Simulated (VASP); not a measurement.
A run of VASP 6.6.1 is set up as follows.

The input INCAR:

```
PREC     = Accurate       # precision mode
ENCUT    = 600            # plane-wave cutoff, eV
EDIFF    = 1E-6           # SCF threshold, eV
ISMEAR   = 0              # smearing method
SIGMA    = 0.1            # smearing width, eV
LREAL    = False          # projectors in reciprocal space
LASPH    = True           # aspherical terms in the spheres
NELM     = 80             # most SCF steps
ALGO     = Normal         # electronic algorithm
ISIF     = 3              # what is computed and relaxed
LWAVE    = False          # write WAVECAR
LCHARG   = False          # write CHGCAR
GGA      = PS             # functional
IBRION   = 2              # ionic algorithm
NSW      = 80             # ionic steps
EDIFFG   = -0.05          # ionic threshold
```

The input KPOINTS:

```
regular mesh
0
Gamma
  12 12 6
```

Contents of POSCAR:

```
Mn
1.0
    2.6339095859      0.0000000000      0.0000000000
   -1.3169547929      2.2810326127      0.0000000000
    0.0000000000      0.0000000000      4.1691170161
Mn
2
Direct
    0.3333333333      0.6666666667      0.2500000000
    0.6666666667      0.3333333333      0.7500000000
```

Potentials or basis: VASP PAW PBE potentials, release 64 (Mn_pv).

Launch:

```bash
$ cat potpaw_PBE.64/Mn_pv/POTCAR > POTCAR
$ mpirun -np 1 vasp_std > vasp.out
```

**Question.** Estimate the relaxed cell.

**Answer.** a = 2.450 Å, b = 2.450 Å, c = 3.968 Å, α = 90.00°, β = 90.00°, γ = 120.00°.

**Question.** What does it give for the relaxed volume?

**Answer.** 10.31 Å³/atom.

**Question.** What does it give for the space group after relaxing (to 0.1 Å)?

**Answer.** P6_3/mmc (No. 194).

**Question.** What does it give for the band gap on the k mesh?

**Answer.** Zero (bands 13 and 14 overlap by 2.14 eV).

Final structure:
```
CELL_PARAMETERS angstrom
2.44972 0.00000 0.00000
-1.22486 2.12152 0.00000
0.00000 0.00000 3.96786
ATOMIC_POSITIONS crystal
Mn 0.33333 0.66667 0.25000
Mn 0.66667 0.33333 0.75000
```

Caveat: the volume moved by over 15 % at a fixed basis, so the end points are rough; the PAW data sets were made with another functional, which shifts forces and pressure a little; the run has no spin polarisation. Spin polarisation is off, so any magnetic state and its effect on volume and gap are missing.

The PBEsol cell relaxation behind this (2 atoms in its input) took 3.3 min of wall time on one MPI rank of Intel Xeon 8259CL. The host was shared with other jobs.
